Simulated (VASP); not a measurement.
# Sn3PbO4 (Pmm2) in VASP: single point with r2SCAN

Aim: the single point of Sn3PbO4 with r2SCAN.

Everything below comes from runs of VASP 6.6.1. Logs are shortened: lines on timing, memory, paths and dates and some standing lists are left out, and cuts for length are marked.

## Step 1: The cell of the first run

Symmetry: Pmm2, No. 25, orthorhombic system. The conventional cell has a = 3.842 Å, b = 7.647 Å, c = 4.858 Å, α = 90.00°, β = 90.00°, γ = 90.00°. Within 3.1 Å of Pb (site symmetry mm2) lie 4 O at 2.33 to 2.38 Å. Sn (site symmetry m) has 4 O at 2.20 Å within 2.9 Å. Within 2.9 Å of Sn (site symmetry mm2) lie 4 O at 2.18 to 2.23 Å. Within 2.9 Å of O (site symmetry m) lie 3 Sn at 2.18 to 2.20 Å and 1 Pb at 2.38 Å and 4 O at 2.66 to 2.76 Å. O (site symmetry mm2) has 2 Sn at 2.20 Å and 2 Pb at 2.33 Å and 4 O at 2.76 Å within 2.9 Å. O (site symmetry mm2) has 4 Sn at 2.20 to 2.23 Å and 4 O at 2.66 Å within 2.9 Å.

## Step 2: Single point, r2SCAN

POSCAR

```
Sn3PbO4
1.0
    3.8419884104      0.0000000000      0.0000000000
    0.0000000000      7.6471636533      0.0000000000
    0.0000000000      0.0000000000      4.8584337387
Pb Sn O
1 3 4
Direct
    0.5000000000      0.0000000000      0.7372073059
    0.0000000000      0.2509467216      0.2307418278
    0.5000000000      0.5000000000      0.7699419948
    0.0000000000      0.7490532784      0.2307418278
    0.5000000000      0.2594021943      0.0091917875
    0.0000000000      0.0000000000      0.0101103980
    0.5000000000      0.7405978057      0.0091917875
    0.0000000000      0.5000000000      0.0028730706
```

INCAR.step1

```
PREC = Accurate
ENCUT = 520
ISMEAR = 0
SIGMA = 0.01
LREAL = F
LASPH = T
NELM = 80
NBANDS = 50
GGA = PE
ALGO = Normal
EDIFF = 1E-4
LWAVE = T
LCHARG = F
```

INCAR.step2

```
PREC = Accurate
ENCUT = 520
EDIFF = 1E-7
ISMEAR = 0
SIGMA = 0.01
LREAL = F
LASPH = T
NELM = 80
ALGO = Normal
ISIF = 2
LWAVE = F
LCHARG = T
METAGGA = R2SCAN
LMIXTAU = T
LELF = T
LVHAR = T
NBANDS = 50
ISTART = 1
```

KPOINTS

```
Automatic mesh
0
Gamma
  6 4 6
```

Potentials or basis: VASP PAW PBE potentials, release 64 (Pb_d, Sn_d, O).

Started as:

```bash
> cat potpaw_PBE.64/Pb_d/POTCAR potpaw_PBE.64/Sn_d/POTCAR potpaw_PBE.64/O/POTCAR > POTCAR
> cp INCAR.step1 INCAR
> mpirun -np 1 vasp_std > vasp.out
> cp INCAR.step2 INCAR
> mpirun -np 1 vasp_std > vasp.out
```

OUTCAR:

```text
PREC = Accurate
   ENCUT = 520
   EDIFF = 1E-7
   ISMEAR = 0
   LREAL = F
   LASPH = T
   NELM = 80
   ISIF = 2
   METAGGA = R2SCAN
   ISTART = 1

 ion  position               nearest neighbor table
   1  0.500  0.000  0.737-   6 2.33   6 2.33   7 2.38   5 2.38   2 3.62   2 3.62   4 3.62   4 3.62
                             4 3.66   2 3.66   2 3.66   4 3.66   3 3.83   3 3.83
   2  0.000  0.251  0.231-   6 2.20   8 2.20   5 2.20   5 2.20   3 3.51   3 3.51   1 3.62   1 3.62
                             1 3.66   1 3.66
   3  0.500  0.500  0.770-   5 2.18   7 2.18   8 2.23   8 2.23   2 3.51   2 3.51   4 3.51   4 3.51
                             1 3.83   1 3.83
   4  0.000  0.749  0.231-   6 2.20   8 2.20   7 2.20   7 2.20   3 3.51   3 3.51   1 3.62   1 3.62
                             1 3.66   1 3.66
   5  0.500  0.259  0.009-   3 2.18   2 2.20   2 2.20   1 2.38
   6  0.000  0.000  0.010-   2 2.20   4 2.20   1 2.33   1 2.33
   7  0.500  0.741  0.009-   3 2.18   4 2.20   4 2.20   1 2.38
   8  0.000  0.500  0.003-   2 2.20   4 2.20   3 2.23   3 2.23

  LATTYP: Found a simple orthorhombic cell.
 ALAT       =     3.8419884104
 B/A-ratio  =     1.2645623099
 C/A-ratio  =     1.9904181992

  Lattice vectors:

 A1 = (  -3.8419884104,   0.0000000000,   0.0000000000)
 A2 = (   0.0000000000,   0.0000000000,   4.8584337387)
 A3 = (   0.0000000000,   7.6471636533,   0.0000000000)

Analysis of symmetry for initial positions (statically):
=====================================================================
 Subroutine PRICEL returns:
 Original cell was already a primitive cell.

 Routine SETGRP: Setting up the symmetry group for a
 simple orthorhombic supercell.

 Subroutine GETGRP returns: Found  4 space group operations
 (whereof  4 operations were pure point group operations)
 out of a pool of  8 trial point group operations.

The static configuration has the point symmetry C_2v.

Analysis of symmetry for dynamics (positions and initial velocities):
=====================================================================
 Subroutine PRICEL returns:
 Original cell was already a primitive cell.

 Routine SETGRP: Setting up the symmetry group for a
 simple orthorhombic supercell.

 Subroutine GETGRP returns: Found  4 space group operations
 (whereof  4 operations were pure point group operations)
 out of a pool of  8 trial point group operations.

The dynamic configuration has the point symmetry C_2v.

 Subroutine INISYM returns: Found  4 space group operations
 (whereof  4 operations are pure point group operations),
 and found     1 'primitive' translations

----------------------------------------------------------------------------------------

                                     Primitive cell

  volume of cell :     142.7423

  direct lattice vectors                    reciprocal lattice vectors
     3.841988410  0.000000000  0.000000000     0.260281889  0.000000000  0.000000000
     0.000000000  7.647163653  0.000000000     0.000000000  0.130767438  0.000000000
     0.000000000  0.000000000  4.858433739     0.000000000  0.000000000  0.205827650

  length of vectors
     3.841988410  7.647163653  4.858433739     0.260281889  0.130767438  0.205827650

  position of ions in fractional coordinates (direct lattice)
     0.500000000  0.000000000  0.737207306
     0.000000000  0.250946722  0.230741828
     0.500000000  0.500000000  0.769941995
     0.000000000  0.749053278  0.230741828
     0.500000000  0.259402194  0.009191788
     0.000000000  0.000000000  0.010110398
     0.500000000  0.740597806  0.009191788
     0.000000000  0.500000000  0.002873071

  ion indices of the primitive-cell ions
   primitive index   ion index
                 1           1
                 2           2
                 3           3
                 4           4
                 5           5
                 6           6
                 7           7
                 8           8

----------------------------------------------------------------------------------------

 KPOINTS: Automatic mesh

Automatic generation of k-mesh.
 Grid dimensions read from file:
 generate k-points for:    6    4    6

 Generating k-lattice:

  Cartesian coordinates                     Fractional coordinates (reciprocal lattice)
     0.043380315  0.000000000  0.000000000     0.166666667  0.000000000  0.000000000
     0.000000000  0.032691860  0.000000000     0.000000000  0.250000000  0.000000000
     0.000000000  0.000000000  0.034304608     0.000000000  0.000000000  0.166666667

  Length of vectors
     0.043380315  0.032691860  0.034304608

  Shift w.r.t. Gamma in fractional coordinates (k-lattice)
     0.000000000  0.000000000  0.000000000

 Subroutine IBZKPT returns following result:
 ===========================================

 Found     48 irreducible k-points:

 Following reciprocal coordinates:
            Coordinates               Weight
  0.000000  0.000000  0.000000      1.000000
  0.166667  0.000000  0.000000      2.000000
  0.333333  0.000000  0.000000      2.000000
  0.500000  0.000000  0.000000      1.000000
  0.000000  0.250000  0.000000      2.000000
  0.166667  0.250000  0.000000      4.000000
[... 16 lines left out ...]
  0.333333  0.500000  0.166667      4.000000
  0.500000  0.500000  0.166667      2.000000
 [... further k-points ...]
   k-points           NKPTS =     48   k-points in BZ     NKDIM =     48   number of bands    NBANDS=     50
   number of dos      NEDOS =    301   number of ions     NIONS =      8
   total plane-waves  NPLWV =  64800
   dimension x,y,z NGX =    30 NGY =   60 NGZ =   36
   dimension x,y,z NGXF=    60 NGYF=  120 NGZF=   72
   ions per type =               1   3   4
   NGX,Y,Z   is equivalent  to a cutoff of  12.98, 13.04, 12.32 a.u.
   NGXF,Y,Z  is equivalent  to a cutoff of  25.96, 26.09, 24.64 a.u.
 SYSTEM =  unknown system
   PREC   = accura    normal or accurate (medium, high low for compatibility)
   ISTART =      1    job   : 0-new  1-cont  2-samecut
   ICHARG =      0    charge: 1-file 2-atom 10-const
   ISPIN  =      1    spin polarized calculation?
   LNONCOLLINEAR =      F non collinear calculations
   LSORBIT =      F    spin-orbit coupling
   LASPH  =      T    aspherical Exc in radial PAW
   ENCUT  =  520.0 eV  38.22 Ry    6.18 a.u.   7.14 14.22  9.03*2*pi/ulx,y,z
   NELM   =     80;   NELMIN=  2; NELMDL=  0     # of ELM steps
   EDIFF  = 0.1E-06   stopping-criterion for ELM
   LREAL  =      F    real-space projection
   EDIFFG = 0.1E-05   stopping-criterion for IOM
   NSW    =      0    number of steps for IOM
   IBRION =     -1    ionic relax: 0-MD 1-quasi-New 2-CG
   NFREE  =      0    steps in history (QN), initial steepest desc. (CG)
   ISIF   =      2    stress and relaxation
   ISYM   =      2    0-nonsym 1-usesym 2-fastsym
   POTIM  = 0.5000    time-step for ionic-motion
   TEBEG  =    0.0;   TEEND  =   0.0 temperature during run
   PSTRESS=    0.0 pullay stress
   NELECT =      80.0000    total number of electrons
   NUPDOWN=      -1.0000    fix difference up-down
   EMIN   =  10.00;   EMAX   =-10.00  energy-range for DOS
   EFERMI =   0.00;   METHOD = LEGACY
   ISMEAR =     0;   SIGMA  =   0.01  broadening in eV -4-tet -1-fermi 0-gaus
   EFERMI_NEDOS =   21; number of points for ismear=-14 and -15
   IALGO  =     38    algorithm
   IMIX   =      4    mixing-type and parameters
     AMIX     =   0.40;   BMIX     =  1.00
     AMIX_MAG =   1.60;   BMIX_MAG =  1.00
  volume/ion in A,a.u.               =      17.84       120.41
  Fermi-wavevector in a.u.,A,eV,Ry     =   1.349752  2.550661 24.787501  1.821830
  Thomas-Fermi vector in A             =   2.477313
   LORBIT       =      0    0 simple, 1 ext, 2 COOP (PROOUT), +10 PAW based schemes
   METAGGA = R2SCAN    functional components
   LHFCALC =     F    Hartree Fock is set to
   AEXX    =    0.0000 exact exchange contribution
   IVDW    =     0    specifies the selected vdW correction
   LEPSILON=     F    determine dielectric tensor
   LRPA    =     F    only Hartree local field effects (RPA)
 non-spin polarized calculation
 Gauss-broadening in eV      SIGMA  =   0.01
  energy-cutoff  :      520.00
  volume of cell :      142.74
 maximum number of plane-waves:      3874
 NGX is ok and might be reduce to    30
   NGX = 15   NGY = 29   NGZ = 19

 number of electron      80.0000024 magnetization

 Free energy of the ion-electron system (eV)
  ---------------------------------------------------
  ext. energy  EPLUGINS =         0.00000000
  ---------------------------------------------------
  free energy    TOTEN  =      -165.20187162 eV

  energy without entropy =     -165.20187162  energy(sigma->0) =     -165.20187162

 E-fermi :   6.9178     XC(G=0): -10.8921

 val. band max:        6.7972026664   @ k =   0.0000   0.0000   0.0000
 cond. band min:       7.2186062658   @ k =   0.5000   0.0000   0.0000
 fundamental gap:      0.4214035993
 Fermi energy:         6.9178064954

 k-point     1 :       0.0000    0.0000    0.0000
  band No.  band energies     occupation
      1     -15.8454      2.00000
      2     -15.6956      2.00000
      3     -15.6353      2.00000
      4     -15.3034      2.00000
      5     -15.2999      2.00000
      6     -15.2902      2.00000
[... 42 lines left out ...]
     49      13.1952      0.00000
     50      13.3336      0.00000

 k-point     2 :       0.1667    0.0000    0.0000
  band No.  band energies     occupation
      1     -15.8313      2.00000
      2     -15.6972      2.00000
      3     -15.6388      2.00000
      4     -15.3919      2.00000
      5     -15.3066      2.00000
      6     -15.2922      2.00000
[... 42 lines left out ...]
     49      12.6879      0.00000
     50      13.3347      0.00000

 k-point     3 :       0.3333    0.0000    0.0000
  band No.  band energies     occupation
      1     -15.8004      2.00000
      2     -15.7124      2.00000
      3     -15.6513      2.00000
      4     -15.5246      2.00000
      5     -15.3018      2.00000
      6     -15.2891      2.00000
[... 1102 lines left out ...]
     49      13.8457      0.00000
     50      14.0097      0.00000

 k-point    24 :       0.5000    0.5000    0.1667
  band No.  band energies     occupation
      1     -15.7705      2.00000
      2     -15.7238      2.00000
      3     -15.6697      2.00000
      4     -15.5631      2.00000
      5     -15.3122      2.00000
      6     -15.2975      2.00000
[... 42 lines left out ...]
     49      14.4325      0.00000
     50      14.4954      0.00000

 [... further k-points ...]

------------------------ aborting loop because EDIFF is reached ----------------------------------------

  FORCE on cell =-STRESS in cart. coord.  units (eV):
  Direction    XX          YY          ZZ          XY          YZ          ZX
  --------------------------------------------------------------------------------------
  -------------------------------------------------------------------------------------
  Total        1.6014147      1.5781456      1.4966132      0.0000000      0.0000000      0.0000000
  in kB       17.9747008     17.7135227     16.7983814      0.0000000      0.0000000      0.0000000
  external PRESSURE =      17.4955349 kB  Pullay stress =       0.0000000 kB

 VOLUME and BASIS-vectors are now :
 -----------------------------------------------------------------------------
  energy-cutoff  :      520.00
  volume of cell :      142.74
      direct lattice vectors                 reciprocal lattice vectors
     3.841988410  0.000000000  0.000000000     0.260281889  0.000000000  0.000000000
     0.000000000  7.647163653  0.000000000     0.000000000  0.130767438  0.000000000
     0.000000000  0.000000000  4.858433739     0.000000000  0.000000000  0.205827650

 POSITION                                       TOTAL-FORCE (eV/Angst)
 -----------------------------------------------------------------------------------
      1.92099      0.00000      3.58167        -0.000000      0.000000     -0.106579
      0.00000      1.91903      1.12104         0.000000     -0.004993      0.117344
      1.92099      3.82358      3.74071        -0.000000      0.000000     -0.127284
      0.00000      5.72813      1.12104         0.000000      0.004993      0.117344
      1.92099      1.98369      0.04466         0.000000     -0.000266      0.000513
      0.00000      0.00000      0.04912        -0.000000      0.000000     -0.003345
      1.92099      5.66347      0.04466        -0.000000      0.000266      0.000513
      0.00000      3.82358      0.01396        -0.000000      0.000000      0.001493
 -----------------------------------------------------------------------------------
    total drift:                                0.000000      0.000000     -0.001829

  FREE ENERGIE OF THE ION-ELECTRON SYSTEM (eV)
  ---------------------------------------------------
  free  energy   TOTEN  =      -165.2018716157 eV

  energy  without entropy=     -165.2018716157  energy(sigma->0) =     -165.20187162
```

Run time: 40 min. Hardware: 1 thread of Intel Xeon 8259CL, shared host; peak memory 0.46 GiB.

What came out:

```yaml
Free_energy: -165.2019 eV
Pressure: 1.7 GPa
Largest_force: 0.127 eV/Å
Band_gap_on_the_k_mesh: 0.42 eV (least direct gap 2.19 eV)
```

Forces in eV/Å, atoms in the order of the input:
```
Pb   0.000  0.000 -0.107
Sn   0.000 -0.005  0.117
Sn   0.000  0.000 -0.127
Sn   0.000  0.005  0.117
O    0.000  0.000  0.001
O    0.000  0.000 -0.003
O    0.000  0.000  0.001
O    0.000  0.000  0.001
```

Levels at points of the mesh, in eV from the valence-band top:
| k point | band 37 | band 38 | band 39 | band 40 | band 41 | band 42 | band 43 | band 44 |
| --- | --- | --- | --- | --- | --- | --- | --- | --- |
| (0.00, 0.00, 0.00) | -3.19 | -2.98 | -2.60 | 0.00 | 2.48 | 3.52 | 3.55 | 5.02 |
| (0.50, 0.00, 0.00) | -2.64 | -2.45 | -2.18 | -1.77 | 0.42 | 0.44 | 3.27 | 3.62 |
| (0.00, 0.50, 0.00) | -3.64 | -3.56 | -0.92 | -0.20 | 3.09 | 3.17 | 3.71 | 4.19 |
| (0.50, 0.50, 0.00) | -2.89 | -2.38 | -2.28 | -2.28 | 1.93 | 2.12 | 2.27 | 2.40 |
| (0.00, 0.00, 0.50) | -3.21 | -2.30 | -1.88 | -1.60 | 1.91 | 2.83 | 3.11 | 3.32 |
| (0.50, 0.00, 0.50) | -2.47 | -2.46 | -1.80 | -1.59 | 2.62 | 2.65 | 2.88 | 2.97 |
| (0.00, 0.50, 0.50) | -2.60 | -1.93 | -1.73 | -1.45 | 1.59 | 1.76 | 3.00 | 3.69 |
| (0.50, 0.50, 0.50) | -3.16 | -1.97 | -1.92 | -1.89 | 2.87 | 3.04 | 3.14 | 3.39 |

Caveat: the PAW data sets were made with another functional, which shifts forces and pressure a little; spin-orbit coupling is left out, which moves the levels of the heavy elements. A k mesh can miss the band edges.
